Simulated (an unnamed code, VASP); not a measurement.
CsH5: VASP beside the unnamed code

```
Cs H
1.0
     5.15648    0.00000    0.00000
    -2.57824    4.46564    0.00000
     0.00000    0.00000    4.09774
Cs H
1 5
Direct
  0.00000 0.00000 0.00000
  0.50000 0.00000 0.50000
  0.50000 0.50000 0.50000
  0.00000 0.50000 0.50000
  0.33333 0.66667 0.10357
  0.66667 0.33333 0.89643
```

Alike in both runs: task relaxation of cell and atoms; functional PBE; k mesh 6 × 6 × 4; occupations gaussian, width 0.1 eV; no spin polarisation.

```csv
,VASP,unnamed code
version,VASP 6.6.1,unnamed code
potentials or method,"VASP PAW PBE potentials, release 64 (Cs_sv, H), cutoff 600 eV","scalar-relativistic, plane waves, PAW"
valence electrons in the cell,14,14
```

VASP gave:

| Quantity | Value |
| --- | --- |
| gap on the k mesh at the Fermi level, each at its own relaxed structure (eV) | none |
| relaxed volume (Å³/atom) | 11.22 |
| relaxed length of the cell vector where the two differ most in proportion (Å) | 4.395 |

Question: Which values does the unnamed code return?

Answer: gap on the k mesh at the Fermi level, each at its own relaxed structure (eV): none; relaxed volume (Å³/atom): 11.35; relaxed length of the cell vector where the two differ most in proportion (Å): 4.418.

A gap of «none» marks a metal or a gap that the smearing closes.

The k mesh is coarse, so the values compare programs but aren't converged. Spin-orbit coupling is off throughout. Noted on VASP's run: the volume moved by over 15 %.

Cost of the runs:

- unnamed code: 14 s of wall time on 1 thread of an Intel Xeon 6975P-C (Granite Rapids), started by `dft run input.yaml --threads 1 --pin off --max-ram 2560MiB --backend cpu --events-out ev --progress --plain --runs-dir out`.

Each run was timed once on a shared host, so it is rough. The unnamed code's time covers its whole relaxation, of 13 steps. The unnamed code was a development build.
